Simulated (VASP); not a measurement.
# SbO4 (P4/mmm) in VASP: notebook

The runs below take SbO4 through single point, with PBE.

Everything below comes from runs of VASP 6.6.1. Logs are shortened: lines on timing, memory, paths and dates and some standing lists are left out, and cuts for length are marked.

### 1 The cell of the first run

The structure is tetragonal, space group P4/mmm (No. 123). The conventional cell has a = 4.115 Å, b = 4.115 Å, c = 3.829 Å, α = 90.00°, β = 90.00°, γ = 90.00°. Sb (site symmetry 4/mmm) has 16 O at 2.39 to 3.32 Å within 3.4 Å. Within 1.9 Å of O (site symmetry 2mm) lie 1 O at 1.39 Å.

The cell was generated, and may not be a known phase.

### 2 Single point, PBE

INCAR

```
PREC = Accurate ; ENCUT = 600
EDIFF = 1E-6 ; ISMEAR = 0
SIGMA = 0.2 ; LREAL = F
LASPH = T ; NELM = 120
ALGO = Normal ; ISIF = 2
LWAVE = F ; LCHARG = F
GGA = PE ; NBANDS = 22
GGA_COMPAT = F
```

KPOINTS

```
regular mesh
0
Gamma
  4 4 4
```

POSCAR

```
SbO4
1.0
    4.1153530641      0.0000000000      0.0000000000
    0.0000000000      4.1153530641      0.0000000000
    0.0000000000      0.0000000000      3.8287855282
Sb O
1 4
Direct
    0.5000000000      0.5000000000      0.6458823899
    0.5000000000      0.0000000000      0.9649272112
    0.0000000000      0.5000000000      0.9649272112
    0.5000000000      0.0000000000      0.3268480988
    0.0000000000      0.5000000000      0.3268480988
```

Potentials or basis: VASP PAW PBE potentials, release 64 (Sb, O).

Command:

```sh
> cat potpaw_PBE.64/Sb/POTCAR potpaw_PBE.64/O/POTCAR > POTCAR
> mpirun -np 1 vasp_std > vasp.out
```

OUTCAR:

```text
PREC = Accurate
   ENCUT = 600
   EDIFF = 1E-6
   ISMEAR = 0
   LREAL = F
   LASPH = T
   NELM = 120
   ISIF = 2
   GGA = PE

 ion  position               nearest neighbor table
   1  0.500  0.500  0.646-   4 2.39   5 2.39   4 2.39   5 2.39   2 2.39   2 2.39   3 2.39   3 2.39

   2  0.500  0.000  0.965-   4 1.39   1 2.39   1 2.39
   3  0.000  0.500  0.965-   5 1.39   1 2.39   1 2.39
   4  0.500  0.000  0.327-   2 1.39   1 2.39   1 2.39
   5  0.000  0.500  0.327-   3 1.39   1 2.39   1 2.39

  LATTYP: Found a simple tetragonal cell.
 ALAT       =     4.1153530641
 C/A-ratio  =     0.9303662331

  Lattice vectors:

 A1 = (   4.1153530641,   0.0000000000,   0.0000000000)
 A2 = (   0.0000000000,   4.1153530641,   0.0000000000)
 A3 = (   0.0000000000,   0.0000000000,   3.8287855282)

Analysis of symmetry for initial positions (statically):
=====================================================================
 Subroutine PRICEL returns:
 Original cell was already a primitive cell.

 Routine SETGRP: Setting up the symmetry group for a
 simple tetragonal supercell.

 Subroutine GETGRP returns: Found  8 space group operations
 (whereof  8 operations were pure point group operations)
 out of a pool of 16 trial point group operations.

The static configuration has the point symmetry C_4v.

Analysis of symmetry for dynamics (positions and initial velocities):
=====================================================================
 Subroutine PRICEL returns:
 Original cell was already a primitive cell.

 Routine SETGRP: Setting up the symmetry group for a
 simple tetragonal supercell.

 Subroutine GETGRP returns: Found  8 space group operations
 (whereof  8 operations were pure point group operations)
 out of a pool of 16 trial point group operations.

The dynamic configuration has the point symmetry C_4v.

 Subroutine INISYM returns: Found  8 space group operations
 (whereof  8 operations are pure point group operations),
 and found     1 'primitive' translations

----------------------------------------------------------------------------------------

                                     Primitive cell

  volume of cell :      64.8448
[... 84 lines left out ...]
   LSORBIT =      F    spin-orbit coupling
   LASPH  =      T    aspherical Exc in radial PAW
   ENCUT  =  600.0 eV  44.10 Ry    6.64 a.u.   8.22  8.22  7.65*2*pi/ulx,y,z
   NELM   =    120;   NELMIN=  2; NELMDL= -5     # of ELM steps
   EDIFF  = 0.1E-05   stopping-criterion for ELM
   LREAL  =      F    real-space projection
   EDIFFG = 0.1E-04   stopping-criterion for IOM
   NSW    =      0    number of steps for IOM
   IBRION =     -1    ionic relax: 0-MD 1-quasi-New 2-CG
   NFREE  =      0    steps in history (QN), initial steepest desc. (CG)
   ISIF   =      2    stress and relaxation
   ISYM   =      2    0-nonsym 1-usesym 2-fastsym
   POTIM  = 0.5000    time-step for ionic-motion
   TEBEG  =    0.0;   TEEND  =   0.0 temperature during run
   PSTRESS=    0.0 pullay stress
   NELECT =      29.0000    total number of electrons
   NUPDOWN=      -1.0000    fix difference up-down
   EMIN   =  10.00;   EMAX   =-10.00  energy-range for DOS
   EFERMI =   0.00;   METHOD = LEGACY
   ISMEAR =     0;   SIGMA  =   0.20  broadening in eV -4-tet -1-fermi 0-gaus
   EFERMI_NEDOS =   21; number of points for ismear=-14 and -15
   IALGO  =     38    algorithm
   IMIX   =      4    mixing-type and parameters
     AMIX     =   0.40;   BMIX     =  1.00
     AMIX_MAG =   1.60;   BMIX_MAG =  1.00
  volume/ion in A,a.u.               =      12.97        87.52
  Fermi-wavevector in a.u.,A,eV,Ry     =   1.251937  2.365818 21.325035  1.567346
  Thomas-Fermi vector in A             =   2.385861
   LORBIT       =      0    0 simple, 1 ext, 2 COOP (PROOUT), +10 PAW based schemes
   GGA     = PE    functional components
   LHFCALC =     F    Hartree Fock is set to
   AEXX    =    0.0000 exact exchange contribution
   IVDW    =     0    specifies the selected vdW correction
   LEPSILON=     F    determine dielectric tensor
   LRPA    =     F    only Hartree local field effects (RPA)
 non-spin polarized calculation
 Gauss-broadening in eV      SIGMA  =   0.20
  energy-cutoff  :      600.00
  volume of cell :       64.84
 maximum number of plane-waves:      2184
 NGX is ok and might be reduce to    36
   NGX = 17   NGY = 17   NGZ = 15

 number of electron      28.9999988 magnetization

 Free energy of the ion-electron system (eV)
  ---------------------------------------------------
  ext. energy  EPLUGINS =         0.00000000
  ---------------------------------------------------
  free energy    TOTEN  =       -25.22014318 eV

  energy without entropy =      -25.16017751  energy(sigma->0) =      -25.19016034

 E-fermi :   4.2719     XC(G=0):  -9.9595

 val. band max:        4.2493509597   @ k =   0.5000   0.2500   0.2500
 cond. band min:       4.3332038149   @ k =   0.0000   0.0000   0.5000
 fundamental gap:      0.0838528552
 Fermi energy:         4.2718807132

 k-point     1 :       0.0000    0.0000    0.0000
  band No.  band energies     occupation
      1     -19.1241      2.00000
      2     -18.4539      2.00000
      3     -10.7853      2.00000
      4     -10.0927      2.00000
      5      -6.5787      2.00000
      6      -3.5217      2.00000
[... 439 lines left out ...]
     21      13.8078      0.00000
     22      14.8503      0.00000

------------------------ aborting loop because EDIFF is reached ----------------------------------------

  FORCE on cell =-STRESS in cart. coord.  units (eV):
  Direction    XX          YY          ZZ          XY          YZ          ZX
  --------------------------------------------------------------------------------------
  -------------------------------------------------------------------------------------
  Total       -0.4487634     -0.4487634      0.3175769      0.0000000     -0.0000000      0.0000000
  in kB      -11.0879887    -11.0879887      7.8466502      0.0000000     -0.0000000      0.0000000
  external PRESSURE =      -4.7764424 kB  Pullay stress =       0.0000000 kB

 VOLUME and BASIS-vectors are now :
 -----------------------------------------------------------------------------
  energy-cutoff  :      600.00
  volume of cell :       64.84
      direct lattice vectors                 reciprocal lattice vectors
     4.115353064  0.000000000  0.000000000     0.242992517  0.000000000  0.000000000
     0.000000000  4.115353064  0.000000000     0.000000000  0.242992517  0.000000000
     0.000000000  0.000000000  3.828785528     0.000000000  0.000000000  0.261179424

 POSITION                                       TOTAL-FORCE (eV/Angst)
 -----------------------------------------------------------------------------------
      2.05768      2.05768      2.47295         0.000000     -0.000000      0.000116
      2.05768      0.00000      3.69450         0.000000      0.000000     -0.298274
      0.00000      2.05768      3.69450        -0.000000      0.000000     -0.298274
      2.05768      0.00000      1.25143         0.000000      0.000000      0.298217
      0.00000      2.05768      1.25143         0.000000      0.000000      0.298217
 -----------------------------------------------------------------------------------
    total drift:                                0.000000     -0.000000      0.000177

  FREE ENERGIE OF THE ION-ELECTRON SYSTEM (eV)
  ---------------------------------------------------
  free  energy   TOTEN  =       -25.2201431773 eV

  energy  without entropy=      -25.1601775123  energy(sigma->0) =      -25.19016034
```

OSZICAR:

```text
N       E                     dE             d eps       ncg     rms          rms(c)
DAV:   1     0.215583832301E+03    0.21558E+03   -0.15822E+04   792   0.135E+03
DAV:   2    -0.130055875682E+02   -0.22859E+03   -0.22041E+03  1154   0.290E+02
DAV:   3    -0.278650844597E+02   -0.14859E+02   -0.14626E+02   948   0.820E+01
DAV:   4    -0.280433275243E+02   -0.17824E+00   -0.17790E+00   904   0.987E+00
DAV:   5    -0.280456138585E+02   -0.22863E-02   -0.22862E-02   912   0.107E+00    0.117E+01
DAV:   6    -0.253681902857E+02    0.26774E+01   -0.74048E+00   828   0.168E+01    0.481E+00
DAV:   7    -0.252495399269E+02    0.11865E+00   -0.45998E-01   882   0.482E+00    0.231E+00
DAV:   8    -0.252180354256E+02    0.31505E-01   -0.10745E-01   908   0.270E+00    0.623E-01
DAV:   9    -0.252195993100E+02   -0.15639E-02   -0.13634E-02   884   0.776E-01    0.211E-01
DAV:  10    -0.252200356631E+02   -0.43635E-03   -0.82889E-04   846   0.239E-01    0.599E-02
DAV:  11    -0.252201312063E+02   -0.95543E-04   -0.13233E-04   898   0.815E-02    0.179E-02
DAV:  12    -0.252201414979E+02   -0.10292E-04   -0.16569E-05   880   0.284E-02    0.411E-03
DAV:  13    -0.252201429278E+02   -0.14299E-05   -0.17770E-06   902   0.942E-03    0.284E-03
DAV:  14    -0.252201431773E+02   -0.24948E-06   -0.22749E-07   600   0.339E-03
   1 F= -.25220143E+02 E0= -.25190160E+02  d E =-.599657E-01
```

stdout:

```text
POSCAR found type information on POSCAR SbO
 POSCAR found :  2 types and       5 ions
 scaLAPACK will be used
 LDA part: xc-table for (Slater+PW92), standard interpolation
 POSCAR, INCAR and KPOINTS ok, starting setup
 FFT: planning ... GRIDC
 FFT: planning ... GRID_SOFT
 FFT: planning ... GRID
 WAVECAR not read
 entering main loop
```

It took 24 s on 1 thread of Intel Xeon 8481C, shared host; peak memory 0.2 GiB.

What came out:

```
Free energy            : -25.2201 eV
Pressure               : -0.5 GPa
Largest force          : 0.298 eV/Å
Band gap on the k mesh : zero (an odd number of electrons rules out a gap without spin polarisation)
```

Forces on the atoms (eV/Å):
```
Sb   0.000  0.000  0.000
O    0.000  0.000 -0.298
O    0.000  0.000 -0.298
O    0.000  0.000  0.298
O    0.000  0.000  0.298
```

Caveat: the k points lie up to 0.41 Å⁻¹ apart, too coarse for converged energies and pressures of a metal; spin-orbit coupling is left out, which moves the levels of the heavy elements; an odd number of electrons without spin polarisation forces a metal; a magnetic or distorted state may lie lower.

(Part 1 of 2 ends here.)

The gap in the log of VASP goes by the Fermi energy; the results here count the filled bands.